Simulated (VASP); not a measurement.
Here is a VASP 6.6.1 calculation.

Contents of INCAR:

```
PREC = Accurate
ENCUT = 520
EDIFF = 1E-7
ISMEAR = 0
SIGMA = 0.15
LREAL = False
LASPH = True
NELM = 150
ALGO = Normal
ISIF = 2
LWAVE = False
LCHARG = True
ISPIN = 2
MAGMOM = 1 0
LORBIT = 11
NUPDOWN = 1.0
LMAXMIX = 4
GGA = CA
LELF = True
LVHAR = True
NBANDS = 20
```

Contents of KPOINTS:

```
Automatic mesh
0
Gamma
  16 16 16
```

File POSCAR:

```
ZrS
1.0
    0.0000000000      2.4459881587      2.4459881587
    2.4459881587      0.0000000000      2.4459881587
    2.4459881587      2.4459881587      0.0000000000
Zr S
1 1
Direct
    0.0000000000      0.0000000000      0.0000000000
    0.5000000000      0.5000000000      0.5000000000
```

Potentials or basis: VASP PAW LDA potentials, release 64 (Zr_sv, S).

Launch:

```bash
$ cat potpaw_LDA.64/Zr_sv/POTCAR potpaw_LDA.64/S/POTCAR > POTCAR
$ mpirun -np 1 vasp_std > vasp.out
```

(1) What does it give for the pressure?

## Answers

(1) 34.8 GPa.

Caveat: the cell stands under pressure; the total moment is fixed, so each spin has its own Fermi level and the state may be an excited one.

Run time: the LDA single point behind this (2 atoms in its input) took 96 s (wall time) on one MPI rank of Intel Xeon 6975P-C (Granite Rapids). The host was shared, so the time is rough.
